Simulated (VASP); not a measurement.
# Al16O25 (a cell with a defect) in VASP: notebook

Al16O25 (a cell with a defect) is run at these levels: PBE; tasks: single point.

Everything below comes from runs of VASP 6.6.1. Logs are shortened: lines on timing, memory, paths and dates and some standing lists are left out, and cuts for length are marked.

### Step 1. The cell of the first run

The cell holds a defect, 41 atoms: a = 5.181 Å, b = 10.361 Å, c = 10.361 Å, α = 55.29°, β = 55.29°, γ = 55.29°.

### Step 2. Single point, PBE

INCAR reads:

```
PREC = Accurate ; ENCUT = 520
EDIFF = 1E-6 ; ISMEAR = -1
SIGMA = 0.01 ; LREAL = Auto
LASPH = True ; NELM = 120
ALGO = Normal ; ISIF = 2
LWAVE = False ; LCHARG = True
GGA = PE ; LELF = True
LVHAR = True ; NBANDS = 125
GGA_COMPAT = False
```

KPOINTS reads:

```
Automatic mesh
0
Gamma
  1 1 1
  0.25 0.25 0.25
```

POSCAR reads:

```
Al16O25
1.0
    2.4039417600      1.3879164200      4.3742070900
   -4.8078835200      2.7758328500      8.7484141900
    0.0000000000     -5.5516656900      8.7484141900
Al O
16 25
Direct
    0.6315301017      0.3293307838      0.3303909247
    0.8408399747      0.4297869534      0.4292959230
    0.1709288588      0.0638349789      0.0768847591
    0.3155574887      0.1795329026      0.1925824421
    0.6465892488      0.3239484665      0.8194123837
    0.8398854854      0.4370394290      0.9324640876
    0.1423291027      0.0745438899      0.5765382796
    0.3485258262      0.1772782831      0.6787189083
    0.6392702262      0.8247827834      0.3297277696
    0.8472096297      0.9267401433      0.4316437693
    0.1379517592      0.5777374320      0.0791793185
    0.3441888965      0.6799157314      0.1818733359
    0.6457196485      0.8271626309      0.8266353401
    0.8549810988      0.9260699816      0.9271216420
    0.1379438619      0.5762631788      0.5791349508
    0.3485591644      0.6772675062      0.6801898773
    0.4369969136      0.0265456836      0.3813776415
    0.9411969208      0.1238092484      0.2898095754
    0.0271918469      0.3831016161      0.2297445696
    0.8382334787      0.1606640113     -0.0076146698
    0.2419565035      0.2814734033      0.4733102531
    0.5411618834      0.4864270395      0.1307391971
    0.4593672641      0.0266926053      0.8733406348
    0.9453951228      0.1257023550      0.7699979123
    0.0473651146      0.3768588783      0.7280927011
    0.7405707203      0.2252697088      0.5316852008
    0.2432171343      0.2778916419      0.9785400659
    0.5482775248      0.4740093066      0.6285956526
    0.4282944402      0.5320399167      0.3825367738
    0.9327686649      0.6282670956      0.2829669546
    0.0494792116      0.8750856370      0.2298870967
    0.7459399926      0.7247683613      0.0311822265
    0.2432374102      0.7779609880      0.4784712106
    0.5452761587      0.9666447673      0.1326617133
    0.4391202252      0.5283133058      0.8796182412
    0.9382076172      0.6278421581      0.7824475404
    0.0582441501      0.8738726890      0.7244149508
    0.7432444660      0.7229276028      0.5335103835
    0.2445954911      0.7831097364      0.9749661187
    0.5537835454      0.9734715079      0.6281705879
    0.6482248275      0.2640147294      0.0958177406
```

Potentials or basis: VASP PAW PBE potentials, release 64 (Al, O).

The run is started by

```console
$ cat potpaw_PBE.64/Al/POTCAR potpaw_PBE.64/O/POTCAR > POTCAR
$ mpirun -np 1 vasp_std > vasp.out
```

OUTCAR:

```text
PREC = Accurate
   ENCUT = 520
   EDIFF = 1E-6
   ISMEAR = -1
   LREAL = Auto
   LASPH = True
   NELM = 120
   ISIF = 2
   GGA = PE

 ion  position               nearest neighbor table
   1  0.632  0.329  0.330-  21 1.85  22 1.88  18 1.91  19 1.95  26 1.98  29 1.98   2 2.66   4 2.74
                             8 2.79  12 2.80   6 3.24   2 3.24  10 3.29
   2  0.841  0.430  0.429-  28 1.87  30 1.87  21 1.88  19 1.94  29 1.99  26 1.99   1 2.66  11 2.81
                            15 2.82   7 2.84   5 3.18   9 3.23   1 3.24
   3  0.171  0.064  0.077-  31 1.86  20 1.87  34 1.87  23 1.87  27 2.01  18 2.10  41 2.27   4 2.67
                            14 2.74  10 2.84   6 2.99  12 3.15   8 3.26
   4  0.316  0.180  0.193-  17 1.86  41 1.87  18 1.87  19 1.87  27 2.01  34 2.10  20 2.27   3 2.67
                             1 2.74   9 2.84   5 2.99   7 3.15  11 3.26
   5  0.647  0.324  0.819-  28 1.82  24 1.88  27 1.91  20 1.93  25 1.99  35 2.04  41 2.57   8 2.80
                            16 2.82   6 2.83   4 2.99   2 3.18  14 3.24   6 3.26
   6  0.840  0.437  0.932-  36 1.82  22 1.88  27 1.91  41 1.93  35 1.99  25 2.04  20 2.57  11 2.80
                            15 2.82   5 2.83   3 2.99  13 3.18   1 3.24   5 3.26
   7  0.142  0.075  0.577-  17 1.85  37 1.87  26 1.89  24 1.90  21 2.01  40 2.01   8 2.69  14 2.80
                            10 2.82   2 2.84   4 3.15  16 3.24   8 3.24
   8  0.349  0.177  0.679-  26 1.86  23 1.88  25 1.90  40 1.98  24 2.00  21 2.01   7 2.69   1 2.79
                             5 2.80  13 2.81   7 3.24  15 3.26   3 3.26
   9  0.639  0.825  0.330-  30 1.86  34 1.86  33 1.87  17 1.97  38 1.99  31 2.00  10 2.69  16 2.80
                            12 2.82   4 2.84   2 3.23  10 3.24  14 3.29
  10  0.847  0.927  0.432-  40 1.86  18 1.86  33 1.87  31 1.97  38 1.99  17 2.00   9 2.69  15 2.80
                             7 2.82   3 2.84  13 3.23   9 3.24   1 3.29
  11  0.138  0.578  0.079-  32 1.86  19 1.88  35 1.90  30 1.98  22 2.00  39 2.01  12 2.69  14 2.79
                             6 2.80   2 2.81  12 3.24  16 3.26   4 3.26
  12  0.344  0.680  0.182-  31 1.85  29 1.87  32 1.89  22 1.90  39 2.01  30 2.01  11 2.69   1 2.80
                             9 2.82  13 2.84   3 3.15  15 3.24  11 3.24
  13  0.646  0.827  0.827-  36 1.87  40 1.87  39 1.88  23 1.94  37 1.98  32 1.99  14 2.66   8 2.81
                            16 2.82  12 2.84   6 3.18  10 3.23  14 3.24
  14  0.855  0.926  0.927-  39 1.85  24 1.88  34 1.91  23 1.95  32 1.98  37 1.98  13 2.66   3 2.74
                            11 2.79   7 2.80   5 3.24  13 3.24   9 3.29
  15  0.138  0.576  0.579-  29 1.85  38 1.86  25 1.88  33 1.98  28 1.99  36 1.99  16 2.69  10 2.80
                             2 2.82   6 2.82  16 3.23  12 3.24   8 3.26
  16  0.349  0.677  0.680-  37 1.85  38 1.86  35 1.88  33 1.98  36 1.99  28 1.99  15 2.69   9 2.80
                            13 2.82   5 2.82  15 3.23   7 3.24  11 3.26
  17  0.437  0.027  0.381-   7 1.85   4 1.86   9 1.97  10 2.00
  18  0.941  0.124  0.290-  10 1.86   4 1.87   1 1.91   3 2.10
  19  0.027  0.383  0.230-   4 1.87  11 1.88   2 1.94   1 1.95
  20  0.838  0.161  0.992-  41 1.47   3 1.87   5 1.93   4 2.27   6 2.57
  21  0.242  0.281  0.473-   1 1.85   2 1.88   7 2.01   8 2.01
  22  0.541  0.486  0.131-   1 1.88   6 1.88  12 1.90  11 2.00
  23  0.459  0.027  0.873-   3 1.87   8 1.88  13 1.94  14 1.95
  24  0.945  0.126  0.770-  14 1.88   5 1.88   7 1.90   8 2.00
  25  0.047  0.377  0.728-  15 1.88   8 1.90   5 1.99   6 2.04
[... 232 lines left out ...]
  Thomas-Fermi vector in A             =   2.480862
   LORBIT       =      0    0 simple, 1 ext, 2 COOP (PROOUT), +10 PAW based schemes
   GGA     = PE    functional components
   LHFCALC =     F    Hartree Fock is set to
   AEXX    =    0.0000 exact exchange contribution
   IVDW    =     0    specifies the selected vdW correction
   LEPSILON=     F    determine dielectric tensor
   LRPA    =     F    only Hartree local field effects (RPA)
 non-spin polarized calculation
  energy-cutoff  :      520.00
  volume of cell :      350.27
 maximum number of plane-waves:      9444
 NGX is ok and might be reduce to    40

 number of electron     197.9999992 magnetization

 Free energy of the ion-electron system (eV)
  ---------------------------------------------------
  ext. energy  EPLUGINS =         0.00000000
  ---------------------------------------------------
  free energy    TOTEN  =      -300.37925089 eV

  energy without entropy =     -300.37925089  energy(sigma->0) =     -300.37925089

 E-fermi :   6.8050     XC(G=0): -11.6620

 val. band max:        6.4854402199   @ k =   0.2500   0.2500   0.2500
 cond. band min:      11.4536211505   @ k =   0.2500   0.2500   0.2500
 fundamental gap:      4.9681809306
 Fermi energy:         6.8050072416

 k-point     1 :       0.2500    0.2500    0.2500
  band No.  band energies     occupation
      1     -15.5936      2.00000
      2     -12.7697      2.00000
      3     -11.9467      2.00000
      4     -11.8776      2.00000
      5     -11.8370      2.00000
      6     -11.8053      2.00000
[... 103 lines left out ...]
    110      15.7218      0.00000
    111      15.8337      0.00000
 [bands above 111 left out]

------------------------ aborting loop because EDIFF is reached ----------------------------------------

  FORCE on cell =-STRESS in cart. coord.  units (eV):
  Direction    XX          YY          ZZ          XY          YZ          ZX
  --------------------------------------------------------------------------------------
  -------------------------------------------------------------------------------------
  Total       14.1290017     11.4415281      9.7113994      2.3481839     -0.8869392     -1.5101131
  in kB       64.6285214     52.3355478     44.4216371     10.7410034     -4.0570148     -6.9075209
  external PRESSURE =      53.7952355 kB  Pullay stress =       0.0000000 kB

 VOLUME and BASIS-vectors are now :
 -----------------------------------------------------------------------------
  energy-cutoff  :      520.00
  volume of cell :      350.27
      direct lattice vectors                 reciprocal lattice vectors
     2.403941760  1.387916420  4.374207090     0.207991728  0.120084080  0.076204287
    -4.807883520  2.775832850  8.748414190    -0.103995864  0.060042040  0.038102144
     0.000000000 -5.551665690  8.748414190    -0.000000000 -0.120084080  0.038102144

 POSITION                                       TOTAL-FORCE (eV/Angst)
 -----------------------------------------------------------------------------------
     -0.06522     -0.04354      8.53396        -0.002440      0.007646     -0.024640
     -0.04504     -0.02328     11.19362         0.004678      0.004171      0.007123
      0.10399     -0.01241      1.97875        -0.017722      0.004961     -0.015835
     -0.10459     -0.13283      4.63573         0.004320      0.014662      0.017490
     -0.00314     -2.75246     12.83091         0.005950     -0.013516     -0.015170
     -0.08220     -2.79789     15.65482         0.005855     -0.016743      0.015382
[... 33 lines left out ...]
     -3.34907     -0.01659     16.43419         0.002011      0.000271      0.000115
      0.28894      1.10059      5.98343        -0.152472     -0.083477      0.157639
 -----------------------------------------------------------------------------------
    total drift:                               -0.007654      0.011291      0.025538

  FREE ENERGIE OF THE ION-ELECTRON SYSTEM (eV)
  ---------------------------------------------------
  free  energy   TOTEN  =      -300.3792508875 eV

  energy  without entropy=     -300.3792508875  energy(sigma->0) =     -300.37925089
```

OSZICAR:

```text
N       E                     dE             d eps       ncg     rms          rms(c)
DAV:   1     0.110307980497E+04    0.11031E+04   -0.10621E+05   250   0.152E+03
DAV:   2    -0.261266961902E+03   -0.13643E+04   -0.13374E+04   303   0.329E+02
DAV:   3    -0.331983156027E+03   -0.70716E+02   -0.70421E+02   300   0.799E+01
DAV:   4    -0.332734071494E+03   -0.75092E+00   -0.74922E+00   300   0.908E+00
DAV:   5    -0.332745805826E+03   -0.11734E-01   -0.11727E-01   292   0.109E+00    0.354E+01
DAV:   6    -0.300269011137E+03    0.32477E+02   -0.13878E+02   276   0.327E+01    0.123E+01
DAV:   7    -0.300339696154E+03   -0.70685E-01   -0.34641E+00   292   0.540E+00    0.685E+00
DAV:   8    -0.300359768694E+03   -0.20073E-01   -0.55529E-01   284   0.300E+00    0.185E+00
DAV:   9    -0.300371639137E+03   -0.11870E-01   -0.81887E-02   300   0.119E+00    0.666E-01
DAV:  10    -0.300380038618E+03   -0.83995E-02   -0.49036E-02   292   0.744E-01    0.387E-01
DAV:  11    -0.300378904374E+03    0.11342E-02   -0.88734E-03   308   0.403E-01    0.134E-01
DAV:  12    -0.300379232629E+03   -0.32825E-03   -0.17806E-03   284   0.122E-01    0.547E-02
DAV:  13    -0.300379250623E+03   -0.17994E-04   -0.23229E-04   300   0.622E-02    0.148E-02
DAV:  14    -0.300379249333E+03    0.12896E-05   -0.48533E-05   292   0.249E-02    0.944E-03
DAV:  15    -0.300379250857E+03   -0.15239E-05   -0.88494E-06   276   0.984E-03    0.274E-03
DAV:  16    -0.300379250887E+03   -0.30412E-07   -0.98632E-07   196   0.399E-03
   1 F= -.30037925E+03 E0= -.30037925E+03  d E =-.877946E-14
```

Wall time 2.5 min (1 thread of Intel Xeon 8481C, shared host); peak memory 0.52 GiB.

Results:

```
Free energy            : -300.3793 eV
Pressure               : 5.4 GPa
Largest force          : 0.240 eV/Å
Band gap on the k mesh : 4.97 eV
```

Forces in eV/Å, atoms in the order of the input:
```
Al  -0.002  0.008 -0.025
Al   0.005  0.004  0.007
Al  -0.018  0.005 -0.016
Al   0.004  0.015  0.017
Al   0.006 -0.014 -0.015
Al   0.006 -0.017  0.015
Al  -0.006  0.002 -0.013
Al   0.001 -0.009  0.008
Al   0.001  0.004 -0.006
Al  -0.003  0.002  0.008
Al   0.014 -0.005 -0.013
Al   0.006  0.004  0.014
Al  -0.001 -0.004 -0.012
Al  -0.005  0.006  0.023
Al   0.000  0.000 -0.009
Al   0.002  0.000  0.011
O    0.002 -0.001 -0.003
O    0.001 -0.014 -0.010
O   -0.005  0.002  0.000
O    0.152  0.090 -0.161
O    0.000 -0.004 -0.003
O    0.000 -0.002 -0.002
O   -0.002  0.008 -0.002
O   -0.001 -0.003  0.000
O   -0.002  0.002  0.007
O    0.002 -0.003  0.002
O    0.000 -0.001  0.003
O   -0.001  0.007  0.001
O    0.002 -0.001  0.001
O   -0.004 -0.001  0.003
O    0.002 -0.004  0.001
O   -0.002 -0.002 -0.001
O   -0.003  0.000  0.003
O    0.007 -0.004  0.002
O   -0.002  0.004 -0.005
O   -0.007  0.009  0.005
O   -0.001 -0.001  0.002
O   -0.001  0.000  0.000
O    0.000 -0.001  0.005
O    0.002  0.000  0.000
O   -0.152 -0.083  0.158
```

Caveat: the k points lie up to 1.22 Å⁻¹ apart.

### Step 3. Single point, PBE

INCAR reads:

```
SYSTEM = Al16O25
PREC = Accurate
ENCUT = 520
EDIFF = 1E-6
ISMEAR = -1
SIGMA = 0.01
LREAL = Auto
LASPH = .TRUE.
NELM = 120
ALGO = Normal
ISIF = 2
LWAVE = .FALSE.
LCHARG = .FALSE.
GGA = PE
NBANDS = 125
GGA_COMPAT = .FALSE.
```

KPOINTS is that of step 2.

POSCAR reads:

```
Al16O25
1.0
    2.4039417600      1.3879164200      4.3742070900
   -4.8078835200      2.7758328500      8.7484141900
    0.0000000000     -5.5516656900      8.7484141900
Al O
16 25
Direct
    0.6381898727      0.3304879302      0.3265769344
    0.8444990482      0.4331740068      0.4287847222
    0.1467982414      0.0707332710      0.0727509889
    0.3401075371      0.1838222657      0.1858858187
    0.6710701297      0.3281602219      0.8127596995
    0.8158059653      0.4438666772      0.9284366627
    0.1459344345      0.0779464802      0.5760211262
    0.3552592520      0.1784390968      0.6749527289
    0.6381555815      0.8304653034      0.3250861757
    0.8487956006      0.9315135937      0.4261306706
    0.1316565148      0.5816778713      0.0781606994
    0.3410286732      0.6805995474      0.1786405864
    0.6424408355      0.8278196084      0.8234067631
    0.8487035887      0.9300465987      0.9260973926
    0.1395119042      0.5810252537      0.5736201767
    0.3474286841      0.6829751430      0.6755639414
    0.4383840918      0.0337400348      0.3767122619
    0.9393170532      0.1309140088      0.2771662071
    0.0413068898      0.3820605379      0.2353414514
    0.7434321798      0.2298624850      0.0267555713
    0.2462018515      0.2824863806      0.4736309415
    0.5273077762      0.4810473428      0.1319840263
    0.4456226627      0.0212607428      0.8745525425
    0.9595950083      0.1246224544      0.7755680110
    0.0455253028      0.3839478789      0.7154799721
    0.7448169092      0.2263002999      0.5319845008
    0.3383044177      0.2437927049      0.9095063890
    0.5497673366      0.4812085602      0.6239238604
    0.4329393412      0.5342726599      0.3771266936
    0.9284693540      0.6338771485      0.2808489988
    0.0485490669      0.8798944276      0.2228536054
    0.7421507563      0.7245956126      0.0302852500
    0.2434803796      0.7847976455      0.4717925754
    0.5475880396      0.9794399795      0.1256820269
    0.4413984421      0.5411229272      0.8726500621
    0.9371751999      0.6326851843      0.7753744215
    0.0539993131      0.8794733872      0.7223178709
    0.7434688430      0.7297964501      0.5267979890
    0.2406984625      0.7829961496      0.9741149643
    0.5584596513      0.9757592044      0.6227171282
    1.1484738692      0.3471473381      0.0128617359
```

Potentials or basis: VASP PAW PBE potentials, release 64 (Al, O).

The run is started by

```console
$ cat potpaw_PBE.64/Al/POTCAR potpaw_PBE.64/O/POTCAR > POTCAR
$ mpirun -np 1 vasp_std > vasp.out
```

OUTCAR:

```text
SYSTEM = Al16O25
   PREC = Accurate
   ENCUT = 520
   EDIFF = 1E-6
   ISMEAR = -1
   LREAL = Auto
   LASPH = .TRUE.
   NELM = 120
   ISIF = 2
   GGA = PE

 ion  position               nearest neighbor table
   1  0.638  0.330  0.327-  21 1.86  22 1.88  18 1.90  29 1.98  19 2.00  26 2.01   2 2.69   8 2.79
                             4 2.80  12 2.81   2 3.24  10 3.26   6 3.26
   2  0.844  0.433  0.429-  28 1.85  30 1.87  21 1.89  19 1.90  26 2.01  29 2.01   1 2.69  11 2.80
                            15 2.82   7 2.84   5 3.15   9 3.24   1 3.24
   3  0.147  0.071  0.073-  31 1.82  23 1.88  20 1.90  27 1.93  34 1.99  18 2.04  41 2.57  14 2.80
                            10 2.82   4 2.83   6 2.99  12 3.18   8 3.24   4 3.26
   4  0.340  0.184  0.186-  17 1.82  19 1.88  20 1.90  41 1.93  18 1.99  34 2.04  27 2.57   1 2.80
                             9 2.82   3 2.83   5 2.99   7 3.18  11 3.24   3 3.26
   5  0.671  0.328  0.813-  28 1.86  27 1.87  25 1.87  24 1.87  20 2.01  35 2.10  41 2.27   6 2.67
                             8 2.74  16 2.84   4 2.99   2 3.15  14 3.26
   6  0.816  0.444  0.928-  36 1.86  41 1.87  35 1.87  22 1.87  20 2.01  25 2.10  27 2.27   5 2.67
                            11 2.74  15 2.84   3 2.99  13 3.15   1 3.26
   7  0.146  0.078  0.576-  17 1.87  37 1.87  26 1.88  24 1.94  40 1.98  21 1.99   8 2.66  14 2.81
[... 403 lines left out ...]
    110      15.7220      0.00000
    111      15.8330      0.00000
 [bands above 111 left out]

------------------------ aborting loop because EDIFF is reached ----------------------------------------

  FORCE on cell =-STRESS in cart. coord.  units (eV):
  Direction    XX          YY          ZZ          XY          YZ          ZX
  --------------------------------------------------------------------------------------
  -------------------------------------------------------------------------------------
  Total       14.1458754     11.4436813      9.6970336      2.3375259     -0.8716683     -1.5225555
  in kB       64.7057047     52.3453970     44.3559253     10.6922516     -3.9871633     -6.9644349
  external PRESSURE =      53.8023423 kB  Pullay stress =       0.0000000 kB

 VOLUME and BASIS-vectors are now :
 -----------------------------------------------------------------------------
  energy-cutoff  :      520.00
  volume of cell :      350.27
      direct lattice vectors                 reciprocal lattice vectors
     2.403941760  1.387916420  4.374207090     0.207991728  0.120084080  0.076204287
    -4.807883520  2.775832850  8.748414190    -0.103995864  0.060042040  0.038102144
     0.000000000 -5.551665690  8.748414190    -0.000000000 -0.120084080  0.038102144

 POSITION                                       TOTAL-FORCE (eV/Angst)
 -----------------------------------------------------------------------------------
     -0.05478     -0.00991      8.53985        -0.000944      0.007746     -0.008977
     -0.05252     -0.00596     11.23479         0.000031      0.001370      0.012762
      0.01282     -0.00380      1.89739        -0.005055      0.005099     -0.010078
     -0.06620     -0.04968      4.72206        -0.007425      0.005026      0.013556
      0.03546     -2.66986     12.91664        -0.002680      0.000701     -0.009666
     -0.17291     -2.79000     15.57398         0.004316      0.004607      0.010285
[... 33 lines left out ...]
     -3.34883      0.02652     16.42695         0.003253     -0.000331      0.000949
     -1.31212      1.09829      3.79896        -0.153642     -0.099791      0.168578
 -----------------------------------------------------------------------------------
    total drift:                                0.005175      0.003163      0.017938

  FREE ENERGIE OF THE ION-ELECTRON SYSTEM (eV)
  ---------------------------------------------------
  free  energy   TOTEN  =      -300.3791881199 eV

  energy  without entropy=     -300.3791881199  energy(sigma->0) =     -300.37918812
```

Wall time 2.7 min (1 thread of Intel Xeon 8481C, shared host); peak memory 0.52 GiB.

Results:

```yaml
Free_energy: -300.3792 eV
Pressure: 5.4 GPa
Largest_force: 0.254 eV/Å
Band_gap_on_the_k_mesh: 4.97 eV
```

Forces on the atoms (eV/Å):
```
Al  -0.001  0.008 -0.009
Al   0.000  0.001  0.013
Al  -0.005  0.005 -0.010
Al  -0.007  0.005  0.014
Al  -0.003  0.001 -0.010
Al   0.004  0.005  0.010
Al  -0.002  0.002 -0.009
Al  -0.002 -0.005  0.011
Al   0.002 -0.001 -0.008
Al   0.003  0.001  0.006
Al   0.004 -0.003 -0.015
Al   0.003  0.001  0.004
Al   0.003 -0.002 -0.011
Al  -0.002  0.002  0.008
Al   0.003 -0.003 -0.006
Al   0.002 -0.003  0.006
O    0.002 -0.005  0.004
O    0.001 -0.001 -0.001
O    0.006  0.007 -0.011
O   -0.002 -0.001  0.001
O   -0.003  0.000 -0.004
O    0.005 -0.002  0.000
O   -0.011  0.002  0.009
O    0.000 -0.006 -0.001
O   -0.001  0.005  0.006
O    0.001  0.000  0.004
O    0.166  0.085 -0.172
O   -0.002 -0.002  0.000
O   -0.002  0.000  0.004
O   -0.001 -0.001  0.003
O    0.001 -0.002 -0.002
O   -0.005 -0.002 -0.001
O   -0.002  0.002  0.000
O    0.000 -0.001  0.004
O   -0.009  0.006 -0.011
O    0.004  0.000 -0.001
O    0.001  0.004  0.003
O   -0.001 -0.004  0.003
O    0.001  0.004  0.002
O    0.003  0.000  0.001
O   -0.154 -0.100  0.169
```

Caveat: the k points lie up to 1.22 Å⁻¹ apart.
